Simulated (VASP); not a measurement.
# Ni (P6/mmm) in VASP: notebook

Runs on Ni. Level: PBEsol. Tasks: relaxation of cell and atoms, single point.

All numbers are computed with VASP 6.6.1; they aren't measurements. Logs are shortened: lines on timing, memory, paths and dates and some standing lists are left out, and cuts for length are marked.

### Step 1. The cell of the first run

The structure is hexagonal, space group P6/mmm (No. 191). Conventional cell: a = 3.954 Å, b = 3.954 Å, c = 2.424 Å, α = 90.00°, β = 90.00°, γ = 120.00°. Ni (site symmetry 6/mmm) has 14 Ni at 2.42 to 2.58 Å within 3.2 Å. Ni (site symmetry -6m2) has 11 Ni at 2.28 to 2.58 Å within 3.0 Å.

This isn't the form of Ni at room conditions, which is fcc.

### Step 2. Relaxation of cell and atoms, PBEsol

INCAR reads:

```
ALGO = Normal
EDIFF = 1E-6
EDIFFG = -0.01
ENCUT = 600
GGA = PS
IBRION = 2
ISIF = 3
ISMEAR = -1
LASPH = True
LCHARG = False
LREAL = False
LWAVE = False
NELM = 100
NSW = 80
PREC = Accurate
SIGMA = 0.1
```

KPOINTS reads:

```
k-points
0
Gamma
  9 9 13
```

POSCAR reads:

```
Ni
1.0
    3.9540713024      0.0000000000      0.0000000000
   -1.9770356512      3.4243261962      0.0000000000
    0.0000000000      0.0000000000      2.4238457083
Ni
3
Direct
    0.0000000000      0.0000000000      0.0000000000
    0.3333333333      0.6666666667      0.5000000000
    0.6666666667      0.3333333333      0.5000000000
```

Potentials or basis: VASP PAW PBE potentials, release 64 (Ni).

Command:

```
cat potpaw_PBE.64/Ni/POTCAR > POTCAR
mpirun -np 1 vasp_std > vasp.out
```

OUTCAR:

```text
EDIFF = 1E-6
   EDIFFG = -0.01
   ENCUT = 600
   GGA = PS
   IBRION = 2
   ISIF = 3
   ISMEAR = -1
   LASPH = True
   LREAL = False
   NELM = 100
   NSW = 80
   PREC = Accurate

 ion  position               nearest neighbor table
   1  0.000  0.000  0.000-   2 2.58   3 2.58   2 2.58   3 2.58   2 2.58   2 2.58   3 2.58   3 2.58
                             3 2.58   3 2.58   2 2.58   2 2.58
   2  0.333  0.667  0.500-   3 2.28   3 2.28   3 2.28   1 2.58   1 2.58   1 2.58   1 2.58   1 2.58
                             1 2.58
   3  0.667  0.333  0.500-   2 2.28   2 2.28   2 2.28   1 2.58   1 2.58   1 2.58   1 2.58   1 2.58
                             1 2.58

  LATTYP: Found a hexagonal cell.
 ALAT       =     3.9540713024
 C/A-ratio  =     0.6130000000

  Lattice vectors:

 A1 = (   3.9540713024,   0.0000000000,   0.0000000000)
 A2 = (  -1.9770356512,   3.4243261962,   0.0000000000)
 A3 = (   0.0000000000,   0.0000000000,   2.4238457083)

Analysis of symmetry for initial positions (statically):
=====================================================================
 Subroutine PRICEL returns:
 Original cell was already a primitive cell.

 Routine SETGRP: Setting up the symmetry group for a
 hexagonal supercell.

 Subroutine GETGRP returns: Found 24 space group operations
 (whereof 24 operations were pure point group operations)
 out of a pool of 24 trial point group operations.

The static configuration has the point symmetry D_6h.

Analysis of symmetry for dynamics (positions and initial velocities):
=====================================================================
 Subroutine PRICEL returns:
 Original cell was already a primitive cell.

 Routine SETGRP: Setting up the symmetry group for a
 hexagonal supercell.

 Subroutine GETGRP returns: Found 24 space group operations
 (whereof 24 operations were pure point group operations)
 out of a pool of 24 trial point group operations.

The dynamic configuration has the point symmetry D_6h.

 Subroutine INISYM returns: Found 24 space group operations
 (whereof 24 operations are pure point group operations),
 and found     1 'primitive' translations

----------------------------------------------------------------------------------------

                                     Primitive cell

  volume of cell :      32.8189

  direct lattice vectors                    reciprocal lattice vectors
     3.954071302  0.000000000  0.000000000     0.252903887  0.146014127  0.000000000
    -1.977035651  3.424326196  0.000000000     0.000000000  0.292028254  0.000000000
     0.000000000  0.000000000  2.423845708     0.000000000  0.000000000  0.412567515

  length of vectors
     3.954071302  3.954071302  2.423845708     0.292028254  0.292028254  0.412567515

  position of ions in fractional coordinates (direct lattice)
     0.000000000  0.000000000  0.000000000
     0.333333333  0.666666667  0.500000000
     0.666666667  0.333333333  0.500000000

  ion indices of the primitive-cell ions
   primitive index   ion index
                 1           1
                 2           2
                 3           3

----------------------------------------------------------------------------------------

 KPOINTS: k-points

Automatic generation of k-mesh.
 Grid dimensions read from file:
 generate k-points for:    9    9   13

 Generating k-lattice:

  Cartesian coordinates                     Fractional coordinates (reciprocal lattice)
     0.028100432  0.016223792  0.000000000     0.111111111  0.000000000  0.000000000
     0.000000000  0.032447584  0.000000000     0.000000000  0.111111111  0.000000000
     0.000000000  0.000000000  0.031735963     0.000000000  0.000000000  0.076923077

  Length of vectors
     0.032447584  0.032447584  0.031735963

  Shift w.r.t. Gamma in fractional coordinates (k-lattice)
     0.000000000  0.000000000  0.000000000

 Subroutine IBZKPT returns following result:
 ===========================================

 Found     84 irreducible k-points:

 Following reciprocal coordinates:
            Coordinates               Weight
  0.000000  0.000000  0.000000      1.000000
  0.111111  0.000000  0.000000      6.000000
  0.222222  0.000000  0.000000      6.000000
  0.333333  0.000000  0.000000      6.000000
  0.444444  0.000000  0.000000      6.000000
  0.111111  0.111111  0.000000      6.000000
[... 16 lines left out ...]
  0.333333  0.222222  0.076923     24.000000
  0.333333  0.333333  0.076923      4.000000
 [... further k-points ...]
   k-points           NKPTS =     84   k-points in BZ     NKDIM =     84   number of bands    NBANDS=     19
   number of dos      NEDOS =    301   number of ions     NIONS =      3
   total plane-waves  NPLWV =  20480
   dimension x,y,z NGX =    32 NGY =   32 NGZ =   20
   dimension x,y,z NGXF=    64 NGYF=   64 NGZF=   40
   ions per type =               3
   NGX,Y,Z   is equivalent  to a cutoff of  13.45, 13.45, 13.72 a.u.
   NGXF,Y,Z  is equivalent  to a cutoff of  26.91, 26.91, 27.44 a.u.
 SYSTEM =  unknown system
   PREC   = accura    normal or accurate (medium, high low for compatibility)
   ISTART =      0    job   : 0-new  1-cont  2-samecut
   ICHARG =      2    charge: 1-file 2-atom 10-const
   ISPIN  =      1    spin polarized calculation?
   LNONCOLLINEAR =      F non collinear calculations
   LSORBIT =      F    spin-orbit coupling
   LASPH  =      T    aspherical Exc in radial PAW
   ENCUT  =  600.0 eV  44.10 Ry    6.64 a.u.   7.90  7.90  4.84*2*pi/ulx,y,z
   NELM   =    100;   NELMIN=  2; NELMDL= -5     # of ELM steps
   EDIFF  = 0.1E-05   stopping-criterion for ELM
   LREAL  =      F    real-space projection
   EDIFFG = -.1E-01   stopping-criterion for IOM
   NSW    =     80    number of steps for IOM
   IBRION =      2    ionic relax: 0-MD 1-quasi-New 2-CG
   NFREE  =      1    steps in history (QN), initial steepest desc. (CG)
   ISIF   =      3    stress and relaxation
   ISYM   =      2    0-nonsym 1-usesym 2-fastsym
   POTIM  = 0.5000    time-step for ionic-motion
   TEBEG  =    0.0;   TEEND  =   0.0 temperature during run
   PSTRESS=    0.0 pullay stress
   NELECT =      30.0000    total number of electrons
   NUPDOWN=      -1.0000    fix difference up-down
   EMIN   =  10.00;   EMAX   =-10.00  energy-range for DOS
   EFERMI =   0.00;   METHOD = LEGACY
   ISMEAR =    -1;   SIGMA  =   0.10  broadening in eV -4-tet -1-fermi 0-gaus
   EFERMI_NEDOS =   21; number of points for ismear=-14 and -15
   IALGO  =     38    algorithm
   IMIX   =      4    mixing-type and parameters
     AMIX     =   0.40;   BMIX     =  1.00
     AMIX_MAG =   1.60;   BMIX_MAG =  1.00
  volume/ion in A,a.u.               =      10.94        73.82
  Fermi-wavevector in a.u.,A,eV,Ry     =   1.588816  3.002428 34.345698  2.524338
  Thomas-Fermi vector in A             =   2.687762
   LORBIT       =      0    0 simple, 1 ext, 2 COOP (PROOUT), +10 PAW based schemes
   GGA     = PS    functional components
   LHFCALC =     F    Hartree Fock is set to
   AEXX    =    0.0000 exact exchange contribution
   IVDW    =     0    specifies the selected vdW correction
   LEPSILON=     F    determine dielectric tensor
   LRPA    =     F    only Hartree local field effects (RPA)
 conjugate gradient relaxation of ions
 non-spin polarized calculation
  energy-cutoff  :      600.00
  volume of cell :       32.82
 maximum number of plane-waves:      1110
 NGX is ok and might be reduce to    32
   NGX = 15   NGY = 15   NGZ =  9

--------------------------------------- Ionic step        1  -------------------------------------------

 number of electron      30.0000011 magnetization

 Free energy of the ion-electron system (eV)
  ---------------------------------------------------
  ext. energy  EPLUGINS =         0.00000000
  ---------------------------------------------------
  free energy    TOTEN  =       -18.00713060 eV

  energy without entropy =      -17.74171827  energy(sigma->0) =      -17.87442443

------------------------ aborting loop because EDIFF is reached ----------------------------------------

  FORCE on cell =-STRESS in cart. coord.  units (eV):
  Direction    XX          YY          ZZ          XY          YZ          ZX
  --------------------------------------------------------------------------------------
  -------------------------------------------------------------------------------------
  Total       -1.0986043     -1.0986043     -2.2606552      0.0000000      0.0000000      0.0000000
  in kB      -53.6324053    -53.6324053   -110.3621913      0.0000000      0.0000000      0.0000000
  external PRESSURE =     -72.5423340 kB  Pullay stress =       0.0000000 kB

 VOLUME and BASIS-vectors are now :
 -----------------------------------------------------------------------------
  energy-cutoff  :      600.00
  volume of cell :       32.82
      direct lattice vectors                 reciprocal lattice vectors
     3.954071302  0.000000000  0.000000000     0.252903887  0.146014127  0.000000000
    -1.977035651  3.424326196  0.000000000     0.000000000  0.292028254  0.000000000
     0.000000000  0.000000000  2.423845708     0.000000000  0.000000000  0.412567515

 POSITION                                       TOTAL-FORCE (eV/Angst)
 -----------------------------------------------------------------------------------
      0.00000      0.00000      0.00000        -0.000000      0.000000      0.000000
     -0.00000      2.28288      1.21192         0.000000      0.000000      0.000000
      1.97704      1.14144      1.21192        -0.000000      0.000000      0.000000
 -----------------------------------------------------------------------------------
    total drift:                               -0.000000      0.000000     -0.000000

  FREE ENERGIE OF THE ION-ELECTRON SYSTEM (eV)
  ---------------------------------------------------
  free  energy   TOTEN  =       -18.0071305987 eV

  energy  without entropy=      -17.7417182698  energy(sigma->0) =      -17.87442443

--------------------------------------- Ionic step        2  -------------------------------------------

 number of electron      29.9999992 magnetization

 E-fermi :  10.0337     XC(G=0): -13.8288

 val. band max:       10.0320901541   @ k =   0.4444   0.1111   0.2308
 cond. band min:      10.0346034356   @ k =   0.3333   0.1111   0.2308
 fundamental gap:      0.0025132815
 Fermi energy:        10.0336935524

 k-point     1 :       0.0000    0.0000    0.0000
  band No.  band energies     occupation
      1       0.6418      2.00000
      2       5.7628      2.00000
      3       7.0077      2.00000
      4       7.0077      2.00000
      5       7.0231      2.00000
      6       7.0231      2.00000
[... 11 lines left out ...]
     18      16.6459      0.00000
     19      16.6606      0.00000
[... 602 lines left out ...]
 POSITION                                       TOTAL-FORCE (eV/Angst)
 -----------------------------------------------------------------------------------
      1.96576      3.40479      0.00000        -0.000000     -0.000000      0.000000
     -0.00000      2.26986      1.18078         0.000000      0.000000      0.000000
      1.96576      1.13493      1.18078         0.000000     -0.000000     -0.000000
 -----------------------------------------------------------------------------------
    total drift:                                0.000000     -0.000000     -0.000000

  FREE ENERGIE OF THE ION-ELECTRON SYSTEM (eV)
  ---------------------------------------------------
  free  energy   TOTEN  =       -18.0436085185 eV

  energy  without entropy=      -17.7904228700  energy(sigma->0) =      -17.91701569

--------------------------------------- Ionic step        5  -------------------------------------------

 number of electron      29.9999995 magnetization

 Free energy of the ion-electron system (eV)
  ---------------------------------------------------
  ext. energy  EPLUGINS =         0.00000000
  ---------------------------------------------------
  free energy    TOTEN  =       -18.04362342 eV

  energy without entropy =      -17.79035412  energy(sigma->0) =      -17.91698877

 E-fermi :   9.5073     XC(G=0): -13.6168

 val. band max:        9.5058857699   @ k =   0.4444   0.1111   0.0769
 cond. band min:       9.5074867249   @ k =   0.3333   0.3333   0.3846
 fundamental gap:      0.0016009550
 Fermi energy:         9.5072939942

 k-point     1 :       0.0000    0.0000    0.0000
  band No.  band energies     occupation
      1       0.3710      2.00000
      2       5.4430      2.00000
      3       6.6279      2.00000
      4       6.6279      2.00000
      5       6.6457      2.00000
      6       6.6457      2.00000
[... 11 lines left out ...]
     18      15.9494      0.00000
     19      15.9628      0.00000
[... 528 lines left out ...]
 POSITION                                       TOTAL-FORCE (eV/Angst)
 -----------------------------------------------------------------------------------
     -0.00000      0.00000      0.00000         0.000000     -0.000000      0.000000
     -0.00000      2.26919      1.18129         0.000000      0.000000      0.000000
      1.96518      1.13460      1.18129        -0.000000     -0.000000      0.000000
 -----------------------------------------------------------------------------------
    total drift:                               -0.000000      0.000000     -0.000000

  FREE ENERGIE OF THE ION-ELECTRON SYSTEM (eV)
  ---------------------------------------------------
  free  energy   TOTEN  =       -18.0436234235 eV

  energy  without entropy=      -17.7903541159  energy(sigma->0) =      -17.91698877

 reached required accuracy - stopping structural energy minimisation
```

Run time: 67 s. Hardware: 1 thread of Intel Xeon 6975P-C (Granite Rapids), shared host; peak memory 0.19 GiB.

Results:

```
Free energy                           : -18.0436 eV
Relaxed volume                        : 10.54 Å³/atom
Relaxed cell                          : a = 3.930 Å, b = 3.930 Å, c = 2.363 Å, α = 90.00°, β = 90.00°, γ = 120.00°
Space group after relaxing (to 0.1 Å) : P6/mmm (No. 191)
Energy gained by relaxing             : 12.2 meV/atom
Ionic steps                           : 5
Pressure after relaxing               : 0.1 GPa
Band gap on the k mesh                : zero (bands 15 and 16 overlap by 0.58 eV)
```

The path:
| step | energy change (eV) | largest force (eV/Å) | pressure (GPa) | volume (Å³) |
| --- | --- | --- | --- | --- |
| 1 | 0.0000 | 0.0000 | -7.25 | 32.82 |
| 2 | -0.0086 | 0.0000 | 8.58 | 30.52 |
| 3 | -0.0344 | 0.0000 | 0.50 | 31.54 |
| 4 | -0.0365 | 0.0000 | 0.09 | 31.61 |
| 5 | -0.0365 | 0.0000 | 0.07 | 31.61 |

Final structure:
```yaml
crystal:
  lattice:
    - [3.93036, 0.00000, 0.00000]
    - [-1.96518, 3.40379, 0.00000]
    - [0.00000, 0.00000, 2.36259]
  atoms:
    - { symbol: Ni, position: [0.00000, 0.00000, 0.00000] }
    - { symbol: Ni, position: [0.33333, 0.66667, 0.50000] }
    - { symbol: Ni, position: [0.66667, 0.33333, 0.50000] }
```

Caveat: the PAW data sets were made with another functional, which shifts forces and pressure a little; the run has no spin polarisation.

### Step 3. Single point, PBEsol, collinear spin, ferromagnetic start (11.02 Å³/atom)

This run uses another cell than the first one, of 11.02 Å³/atom.

INCAR reads:

```
  ALGO = Normal
  EDIFF = 1E-7
  ENCUT = 520
  GGA = PS
  ISIF = 2
  ISMEAR = -1
  ISPIN = 2
  LASPH = T
  LCHARG = T
  LELF = T
  LMAXMIX = 4
  LORBIT = 11
  LREAL = F
  LVHAR = T
  LWAVE = F
  MAGMOM = 0.623 0.671 0.671
  NBANDS = 26
  NELM = 150
  PREC = Accurate
  SIGMA = 0.05
```

KPOINTS reads:

```
k-points
0
Gamma
  10 10 15
```

POSCAR reads:

```
Ni
1.0
    3.9794464868      0.0000000000      0.0000000000
   -1.9897232434      3.4463017506      0.0000000000
    0.0000000000      0.0000000000      2.4099376516
Ni
3
Direct
    1.0000000000      1.0000000000      0.0000000000
    0.3333333333      0.6666666667      0.5000000000
    0.6666666667      0.3333333333      0.5000000000
```

Potentials or basis: VASP PAW PBE potentials, release 64 (Ni).

Command:

```
cat potpaw_PBE.64/Ni/POTCAR > POTCAR
mpirun -np 1 vasp_std > vasp.out
```

Wall time 1.9 min (1 thread of Intel Xeon 6975P-C (Granite Rapids), shared host); peak memory 0.24 GiB.

Results (log left out):

| Property | Result |
| --- | --- |
| Free energy | -18.0000 eV |
| Pressure | -7.8 GPa |
| Net moment | 1.87 μB per cell |
| Site moments | Ni +0.60, +0.65 (each value once) μB |
| Valence electrons inside the program's atomic spheres | Ni 9.25, 9.34 (each value once) |

Stress tensor (GPa, compression positive):
```
-7.88  0.00  0.00
 0.00 -7.88  0.00
 0.00  0.00 -7.55
```

Levels at points of the mesh, in eV from the Fermi level:
Spin up:
```
           k point  band 14  band 15  band 16  band 17  band 18  band 19
(0.00, 0.00, 0.00)    -1.49    -0.43    -0.43     6.00     6.00     6.03
(0.50, 0.00, 0.00)    -0.73    -0.68    -0.66    -0.46     0.07     6.14
```
Spin down:
```
           k point  band 10  band 11  band 12  band 13  band 14  band 15  band 16  band 17  band 18  band 19
(0.00, 0.00, 0.00)    -1.38    -0.86    -0.86    -0.83    -0.83     0.27     0.27     6.27     6.27     6.28
(0.50, 0.00, 0.00)    -0.76    -0.74    -0.26    -0.04    -0.02     0.00     0.05     0.08     0.30     6.52
```

Caveat: the cell stands under tension; the PAW data sets were made with another functional, which shifts forces and pressure a little.

[end of part 1 of 2]
